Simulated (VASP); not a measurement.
# CuNiAu (P3m1) in VASP: a series of runs

The runs below take CuNiAu through single point, with PBEsol, BLYP, PBE.

All numbers are computed with VASP 6.6.1; they aren't measurements. Logs are shortened: lines on timing, memory, paths and dates and some standing lists are left out, and cuts for length are marked.

## (1) The cell of the first run

Symmetry: P3m1, No. 156, trigonal system. The conventional cell has a = 2.746 Å, b = 2.746 Å, c = 6.341 Å, α = 90.00°, β = 90.00°, γ = 120.00°. Cu (site symmetry 3m) has 3 Ni at 2.48 Å and 3 Au at 2.74 Å and 6 Cu at 2.75 Å within 3.3 Å. Within 3.3 Å of Ni (site symmetry 3m) lie 3 Cu at 2.48 Å and 3 Au at 2.71 Å and 6 Ni at 2.75 Å. Au (site symmetry 3m) has 3 Ni at 2.71 Å and 3 Cu at 2.74 Å and 6 Au at 2.75 Å within 3.6 Å.

## (2) Single point, PBEsol

Contents of INCAR:

```
SYSTEM = CuNiAu
PREC = Accurate
ENCUT = 600
EDIFF = 1E-6
ISMEAR = 0
SIGMA = 0.1
LREAL = .FALSE.
LASPH = .TRUE.
NELM = 120
ALGO = Normal
ISIF = 2
LWAVE = .FALSE.
LCHARG = .TRUE.
GGA = PS
LELF = .TRUE.
LVHAR = .TRUE.
NBANDS = 23
ISYM = 0
GGA_COMPAT = .FALSE.
```

Contents of KPOINTS:

```
regular mesh
0
G
  2 5 1
  0 0 0
```

Contents of POSCAR:

```
CuNiAu
1.0
    2.7458229106      0.0000000000      0.0000000000
   -1.3729114553      2.3779523948      0.0000000000
    0.0000000000      0.0000000000      6.3409791168
Cu Ni Au
1 1 1
Direct
    0.0000000000      0.0000000000      0.3509230000
    0.6666666667      0.3333333333      0.6512210000
    0.3333333333      0.6666666667      0.9978560000
```

Potentials or basis: VASP PAW PBE potentials, release 64 (Cu, Ni, Au).

Started as:

```
> cat potpaw_PBE.64/Cu/POTCAR potpaw_PBE.64/Ni/POTCAR potpaw_PBE.64/Au/POTCAR > POTCAR
> mpirun -np 1 vasp_std > vasp.out
```

OUTCAR:

```text
SYSTEM = CuNiAu
   PREC = Accurate
   ENCUT = 600
   EDIFF = 1E-6
   ISMEAR = 0
   LREAL = .FALSE.
   LASPH = .TRUE.
   NELM = 120
   ISIF = 2
   GGA = PS
   ISYM = 0

 ion  position               nearest neighbor table
   1  0.000  0.000  0.351-   2 2.48   2 2.48   2 2.48   3 2.74   3 2.74   3 2.74
   2  0.667  0.333  0.651-   1 2.48   1 2.48   1 2.48   3 2.71   3 2.71   3 2.71
   3  0.333  0.667  0.998-   2 2.71   2 2.71   2 2.71   1 2.74   1 2.74   1 2.74

IMPORTANT INFORMATION: All symmetrisations will be switched off!
NOSYMM: (Re-)initialisation of all symmetry stuff for point group C_1.

----------------------------------------------------------------------------------------

                                     Primitive cell

  volume of cell :      41.4030

  direct lattice vectors                    reciprocal lattice vectors
     2.745822911  0.000000000  0.000000000     0.364189546  0.210264933  0.000000000
    -1.372911455  2.377952395  0.000000000     0.000000000  0.420529865  0.000000000
     0.000000000  0.000000000  6.340979117     0.000000000  0.000000000  0.157704352

  length of vectors
     2.745822911  2.745822911  6.340979117     0.420529865  0.420529865  0.157704352

  position of ions in fractional coordinates (direct lattice)
     0.000000000  0.000000000  0.350923000
     0.666666667  0.333333333  0.651221000
     0.333333333  0.666666667  0.997856000

  ion indices of the primitive-cell ions
   primitive index   ion index
                 1           1
                 2           2
                 3           3

----------------------------------------------------------------------------------------

 KPOINTS: regular mesh

Automatic generation of k-mesh.
 Grid dimensions read from file:
 generate k-points for:    2    5    1

 Generating k-lattice:

  Cartesian coordinates                     Fractional coordinates (reciprocal lattice)
     0.182094773  0.105132466  0.000000000     0.500000000  0.000000000  0.000000000
     0.000000000  0.084105973  0.000000000     0.000000000  0.200000000  0.000000000
     0.000000000  0.000000000  0.157704352     0.000000000  0.000000000  1.000000000

  Length of vectors
     0.210264933  0.084105973  0.157704352

  Shift w.r.t. Gamma in fractional coordinates (k-lattice)
     0.000000000  0.000000000  0.000000000

 -----------------------------------------------------------------------------
|                                                                             |
[... 51 lines left out ...]
   EDIFF  = 0.1E-05   stopping-criterion for ELM
   LREAL  =      F    real-space projection
   EDIFFG = 0.1E-04   stopping-criterion for IOM
   NSW    =      0    number of steps for IOM
   IBRION =     -1    ionic relax: 0-MD 1-quasi-New 2-CG
   NFREE  =      0    steps in history (QN), initial steepest desc. (CG)
   ISIF   =      2    stress and relaxation
   ISYM   =      0    0-nonsym 1-usesym 2-fastsym
   POTIM  = 0.5000    time-step for ionic-motion
   TEBEG  =    0.0;   TEEND  =   0.0 temperature during run
   PSTRESS=    0.0 pullay stress
   NELECT =      32.0000    total number of electrons
   NUPDOWN=      -1.0000    fix difference up-down
   EMIN   =  10.00;   EMAX   =-10.00  energy-range for DOS
   EFERMI =   0.00;   METHOD = LEGACY
   ISMEAR =     0;   SIGMA  =   0.10  broadening in eV -4-tet -1-fermi 0-gaus
   EFERMI_NEDOS =   21; number of points for ismear=-14 and -15
   IALGO  =     38    algorithm
   IMIX   =      4    mixing-type and parameters
     AMIX     =   0.40;   BMIX     =  1.00
     AMIX_MAG =   1.60;   BMIX_MAG =  1.00
  volume/ion in A,a.u.               =      13.80        93.13
  Fermi-wavevector in a.u.,A,eV,Ry     =   1.502384  2.839093 30.710477  2.257156
  Thomas-Fermi vector in A             =   2.613631
   LORBIT       =      0    0 simple, 1 ext, 2 COOP (PROOUT), +10 PAW based schemes
   GGA     = PS    functional components
   LHFCALC =     F    Hartree Fock is set to
   AEXX    =    0.0000 exact exchange contribution
   IVDW    =     0    specifies the selected vdW correction
   LEPSILON=     F    determine dielectric tensor
   LRPA    =     F    only Hartree local field effects (RPA)
 non-spin polarized calculation
 Gauss-broadening in eV      SIGMA  =   0.10
  energy-cutoff  :      600.00
  volume of cell :       41.40
 maximum number of plane-waves:      1417
 NGX is ok and might be reduce to    24
   NGX = 11   NGY = 11   NGZ = 25

 number of electron      32.0000001 magnetization

 Free energy of the ion-electron system (eV)
  ---------------------------------------------------
  ext. energy  EPLUGINS =         0.00000000
  ---------------------------------------------------
  free energy    TOTEN  =       -12.72885082 eV

  energy without entropy =      -12.70801466  energy(sigma->0) =      -12.71843274

 E-fermi :   8.4637     XC(G=0): -12.7772

 val. band max:        8.2606505775   @ k =   0.5000   0.0000   0.0000
 cond. band min:       8.5209126515   @ k =   0.0000   0.2000   0.0000
 fundamental gap:      0.2602620740
 Fermi energy:         8.4636770197

 k-point     1 :       0.0000    0.0000    0.0000
  band No.  band energies     occupation
      1      -1.5252      2.00000
      2       0.9492      2.00000
      3       3.2263      2.00000
      4       3.2869      2.00000
      5       3.3702      2.00000
      6       4.5146      2.00000
[... 145 lines left out ...]
     22      17.8240      0.00000
     23      20.8871      0.00000

------------------------ aborting loop because EDIFF is reached ----------------------------------------

  FORCE on cell =-STRESS in cart. coord.  units (eV):
  Direction    XX          YY          ZZ          XY          YZ          ZX
  --------------------------------------------------------------------------------------
  -------------------------------------------------------------------------------------
  Total        2.6438139     -1.3566974     -1.1753053     -0.3317947      0.4831142      0.0939648
  in kB      102.3079700    -52.5002728    -45.4809249    -12.8394956     18.6951261      3.6361683
  external PRESSURE =       1.4422574 kB  Pullay stress =       0.0000000 kB

 VOLUME and BASIS-vectors are now :
 -----------------------------------------------------------------------------
  energy-cutoff  :      600.00
  volume of cell :       41.40
      direct lattice vectors                 reciprocal lattice vectors
     2.745822911  0.000000000  0.000000000     0.364189546  0.210264933  0.000000000
    -1.372911455  2.377952395  0.000000000     0.000000000  0.420529865  0.000000000
     0.000000000  0.000000000  6.340979117     0.000000000  0.000000000  0.157704352

 POSITION                                       TOTAL-FORCE (eV/Angst)
 -----------------------------------------------------------------------------------
      0.00000      0.00000      2.22520         0.004434      0.074913     -0.208446
      1.37291      0.79265      4.12938         0.022984     -0.017833      0.199020
     -0.00000      1.58530      6.32738        -0.027418     -0.057079      0.009426
 -----------------------------------------------------------------------------------
    total drift:                               -0.000038      0.000020      0.000867

  FREE ENERGIE OF THE ION-ELECTRON SYSTEM (eV)
  ---------------------------------------------------
  free  energy   TOTEN  =       -12.7288508239 eV

  energy  without entropy=      -12.7080146574  energy(sigma->0) =      -12.71843274
```

OSZICAR:

```text
N       E                     dE             d eps       ncg     rms          rms(c)
DAV:   1     0.229885198951E+03    0.22989E+03   -0.16420E+04   276   0.225E+03
DAV:   2    -0.170820257227E+01   -0.23159E+03   -0.21427E+03   276   0.367E+02
DAV:   3    -0.148268709642E+02   -0.13119E+02   -0.12135E+02   332   0.109E+02
DAV:   4    -0.150258334330E+02   -0.19896E+00   -0.19884E+00   325   0.126E+01
DAV:   5    -0.150339848156E+02   -0.81514E-02   -0.81511E-02   434   0.260E+00    0.170E+01
DAV:   6    -0.136516155307E+02    0.13824E+01   -0.16511E+01   355   0.132E+02    0.960E+00
DAV:   7    -0.132118883549E+02    0.43973E+00   -0.76257E+00   340   0.111E+02    0.107E+01
DAV:   8    -0.130761019539E+02    0.13579E+00   -0.73078E+00   370   0.731E+01    0.103E+01
DAV:   9    -0.127541614241E+02    0.32194E+00   -0.22575E+00   407   0.155E+01    0.345E+00
DAV:  10    -0.127396453628E+02    0.14516E-01   -0.17970E-01   339   0.152E+01    0.101E+00
DAV:  11    -0.127292032714E+02    0.10442E-01   -0.62681E-02   340   0.855E+00    0.284E-01
DAV:  12    -0.127288958222E+02    0.30745E-03   -0.51812E-03   427   0.167E+00    0.751E-02
DAV:  13    -0.127288840498E+02    0.11772E-04   -0.31125E-04   435   0.365E-01    0.556E-02
DAV:  14    -0.127288521273E+02    0.31923E-04   -0.81371E-05   404   0.308E-01    0.121E-02
DAV:  15    -0.127288510061E+02    0.11212E-05   -0.10266E-05   412   0.638E-02    0.340E-03
DAV:  16    -0.127288508239E+02    0.18211E-06   -0.89735E-07   180   0.215E-02
   1 F= -.12728851E+02 E0= -.12718433E+02  d E =-.208362E-01
```

stdout:

```text
POSCAR found type information on POSCAR CuNiAu
 POSCAR found :  3 types and       3 ions
 scaLAPACK will be used
 -----------------------------------------------------------------------------
|                                                                             |
|                                                                             |
|     You enforced a specific xc type in the INCAR file but a different       |
[... 21 lines left out ...]
|                                                                             |
 -----------------------------------------------------------------------------

 POSCAR, INCAR and KPOINTS ok, starting setup
 FFT: planning ... GRIDC
 FFT: planning ... GRID_SOFT
 FFT: planning ... GRID
 WAVECAR not read
 entering main loop
```

It took 30 s on 1 thread of Intel Xeon 8259CL, shared host; peak memory 0.18 GiB.

Results:

| Item | Value |
| --- | --- |
| Free energy | -12.7289 eV |
| Pressure | 0.1 GPa |
| Largest force | 0.222 eV/Å |
| Band gap on the k mesh | zero (band 16 reaches 8.82 eV, above the bottom of band 17 at 7.73 eV) |

Forces in eV/Å, atoms in the order of the input:
```
Cu   0.004  0.075 -0.208
Ni   0.023 -0.018  0.199
Au  -0.027 -0.057  0.009
```

Caveat: the k points lie up to 1.32 Å⁻¹ apart; the PAW data sets were made with another functional, which shifts forces and pressure a little; spin-orbit coupling is left out, which moves the levels of the heavy elements.

## (3) Single point, BLYP, collinear spin, zero start

Contents of INCAR:

```
SYSTEM = CuNiAu
PREC     = Accurate       ! precision mode
ENCUT    = 600            ! plane-wave cutoff, eV
EDIFF    = 1E-6           ! SCF threshold, eV
ISMEAR   = 0              ! smearing method
SIGMA    = 0.1            ! smearing width, eV
LREAL    = .False.        ! projectors in reciprocal space
LASPH    = .True.         ! aspherical terms in the spheres
NELM     = 200            ! most SCF steps
ALGO     = Normal         ! electronic algorithm
ISIF     = 2              ! what is computed and relaxed
LWAVE    = .False.        ! write WAVECAR
LCHARG   = .False.        ! write CHGCAR
ISPIN    = 2              ! spin polarisation
MAGMOM   = 0 0 0          ! initial moments
LORBIT   = 11             ! projections on sites
LMAXMIX  = 4              ! l up to which the mixer works
GGA      = B5             ! functional
ALDAX    = 1.0          
AGGAX    = 1.0          
AGGAC    = 1.0          
ALDAC    = 0.0          
NBANDS   = 27             ! bands
GGA_COMPAT= .False.
```

Contents of KPOINTS:

```
regular mesh
0
Gamma
  3 3 1
  0 0 0
```

Contents of POSCAR:

```
CuNiAu
1.0
    2.7458229106      0.0000000000      0.0000000000
   -1.3729114553      2.3779523948      0.0000000000
    0.0000000000      0.0000000000      6.3409791168
Cu Ni Au
1 1 1
Direct
    0.8280000000      0.9880000000      1.2659230000
    1.4946666667      1.3213333333      1.5662210000
    1.1613333333      1.6546666667      1.9128560000
```

Potentials or basis: VASP PAW PBE potentials, release 64 (Cu, Ni, Au).

Started as:

```
> cat potpaw_PBE.64/Cu/POTCAR potpaw_PBE.64/Ni/POTCAR potpaw_PBE.64/Au/POTCAR > POTCAR
> mpirun -np 1 vasp_std > vasp.out
```

OUTCAR:

```text
SYSTEM = CuNiAu
   PREC = Accurate
   ENCUT = 600
   EDIFF = 1E-6
   ISMEAR = 0
   LREAL = .False.
   LASPH = .True.
   NELM = 200
   ISIF = 2
   ISPIN = 2
   LORBIT = 11
   GGA = B5

 ion  position               nearest neighbor table
   1  0.828  0.988  0.266-   2 2.48   2 2.48   2 2.48   3 2.74   3 2.74   3 2.74
   2  0.495  0.321  0.566-   1 2.48   1 2.48   1 2.48   3 2.71   3 2.71   3 2.71
   3  0.161  0.655  0.913-   2 2.71   2 2.71   2 2.71   1 2.74   1 2.74   1 2.74

  LATTYP: Found a hexagonal cell.
 ALAT       =     2.7458229106
 C/A-ratio  =     2.3093183076

  Lattice vectors:

 A1 = (   2.7458229106,   0.0000000000,   0.0000000000)
 A2 = (  -1.3729114553,   2.3779523948,   0.0000000000)
 A3 = (   0.0000000000,   0.0000000000,   6.3409791168)

Analysis of symmetry for initial positions (statically):
=====================================================================
 Subroutine PRICEL returns:
 Original cell was already a primitive cell.

 Routine SETGRP: Setting up the symmetry group for a
 hexagonal supercell.

 Subroutine GETGRP returns: Found  6 space group operations
 (whereof  1 operations were pure point group operations)
 out of a pool of 24 trial point group operations.

The static configuration has the point symmetry C_1 .
 The point group associated with its full space group is C_3v.

Analysis of symmetry for dynamics (positions and initial velocities):
=====================================================================
 Subroutine PRICEL returns:
 Original cell was already a primitive cell.

 Routine SETGRP: Setting up the symmetry group for a
 hexagonal supercell.

 Subroutine GETGRP returns: Found  6 space group operations
 (whereof  1 operations were pure point group operations)
 out of a pool of 24 trial point group operations.

The dynamic configuration has the point symmetry C_1 .
 The point group associated with its full space group is C_3v.

Analysis of structural, dynamic, and magnetic symmetry:
[... 138 lines left out ...]
  ---------------------------------------------------
  free energy    TOTEN  =        -9.66464825 eV

  energy without entropy =       -9.65518164  energy(sigma->0) =       -9.65991494

 E-fermi :   9.2103     XC(G=0): -11.9982

 val. band max:        9.0663409706   @ k =   0.3333   0.0000   0.0000
 cond. band min:       9.3542735281   @ k =   0.3333   0.0000   0.0000
 fundamental gap:      0.2879325575
 Fermi energy:         9.2103045956

 spin component 1

 k-point     1 :       0.0000    0.0000    0.0000
  band No.  band energies     occupation
      1      -0.6005      1.00000
      2       1.6901      1.00000
      3       4.0644      1.00000
      4       4.0644      1.00000
      5       4.1051      1.00000
      6       5.1736      1.00000
[... 79 lines left out ...]
     26      25.2035      0.00000
     27      25.9348      0.00000
 Fermi energy:         9.2103045956

 spin component 2

 k-point     1 :       0.0000    0.0000    0.0000
  band No.  band energies     occupation
      1      -0.6005      1.00000
      2       1.6901      1.00000
      3       4.0644      1.00000
      4       4.0644      1.00000
      5       4.1051      1.00000
      6       5.1736      1.00000
[... 79 lines left out ...]
     26      25.2035      0.00000
     27      25.9348      0.00000

------------------------ aborting loop because EDIFF is reached ----------------------------------------

  FORCE on cell =-STRESS in cart. coord.  units (eV):
  Direction    XX          YY          ZZ          XY          YZ          ZX
  --------------------------------------------------------------------------------------
  -------------------------------------------------------------------------------------
  Total        3.2596498      3.2596498      1.6685574      0.0000000      0.0000000      0.0000000
  in kB      126.1390403    126.1390403     64.5683566      0.0000000      0.0000000      0.0000000
  external PRESSURE =     105.6154791 kB  Pullay stress =       0.0000000 kB

 VOLUME and BASIS-vectors are now :
 -----------------------------------------------------------------------------
  energy-cutoff  :      600.00
  volume of cell :       41.40
      direct lattice vectors                 reciprocal lattice vectors
     2.745822911  0.000000000  0.000000000     0.364189546  0.210264933  0.000000000
    -1.372911455  2.377952395  0.000000000     0.000000000  0.420529865  0.000000000
     0.000000000  0.000000000  6.340979117     0.000000000  0.000000000  0.157704352

 POSITION                                       TOTAL-FORCE (eV/Angst)
 -----------------------------------------------------------------------------------
      0.91710      2.34942      1.68621         0.000000      0.000000      0.080444
      0.91710      0.76412      3.59040        -0.000000      0.000000     -0.040486
     -0.45581      1.55677      5.78840        -0.000000     -0.000000     -0.039958
 -----------------------------------------------------------------------------------
    total drift:                               -0.000003     -0.000015      0.000166

  FREE ENERGIE OF THE ION-ELECTRON SYSTEM (eV)
  ---------------------------------------------------
  free  energy   TOTEN  =        -9.6646482465 eV

  energy  without entropy=       -9.6551816415  energy(sigma->0) =       -9.65991494

 total charge

# of ion       s       p       d       tot
------------------------------------------
    1        0.439   0.311   9.210   9.959
    2        0.383   0.346   8.460   9.190
    3        0.627   0.444   8.756   9.827
--------------------------------------------------
tot          1.448   1.101  26.426  28.976

 magnetization (x)

# of ion       s       p       d       tot
------------------------------------------
    1       -0.000  -0.000  -0.000  -0.000
    2       -0.000  -0.000   0.000   0.000
    3        0.000  -0.000  -0.000  -0.000
--------------------------------------------------
tot         -0.000  -0.000   0.000   0.000
```

stdout:

```text
POSCAR found type information on POSCAR CuNiAu
 POSCAR found :  3 types and       3 ions
 scaLAPACK will be used
 -----------------------------------------------------------------------------
|                                                                             |
|                                                                             |
|     You enforced a specific xc type in the INCAR file but a different       |
|     I HOPE YOU KNOW WHAT YOU ARE DOING!                                     |
|                                                                             |
 -----------------------------------------------------------------------------

 LDA part: xc-table for (Slater(with rela. corr.)+VWN5), standard interpolation
 POSCAR, INCAR and KPOINTS ok, starting setup
 FFT: planning ... GRIDC
 FFT: planning ... GRID_SOFT
 FFT: planning ... GRID
 WAVECAR not read
 entering main loop
```

It took 81 s on 1 thread of Intel Xeon 8259CL, shared host; peak memory 0.2 GiB.

What came out:

* Free energy: -9.6646 eV
* Pressure: 10.6 GPa
* Largest force: 0.080 eV/Å
* Band gap on the k mesh: zero (filled and empty bands overlap)
* Net moment: 0.00 μB per cell
* Valence electrons inside the program's atomic spheres: Cu 9.96; Ni 9.19; Au 9.83

Forces on the atoms (eV/Å):
```
Cu   0.000  0.000  0.080
Ni   0.000  0.000 -0.040
Au   0.000  0.000 -0.040
```

Stress tensor (GPa, compression positive):
```
12.61  0.00  0.00
 0.00 12.61  0.00
 0.00  0.00  6.46
```

Caveat: the k points lie up to 0.99 Å⁻¹ apart; the PAW data sets were made with another functional, which shifts forces and pressure a little; spin-orbit coupling is left out, which moves the levels of the heavy elements.

(Part 1 of 3 ends here.)
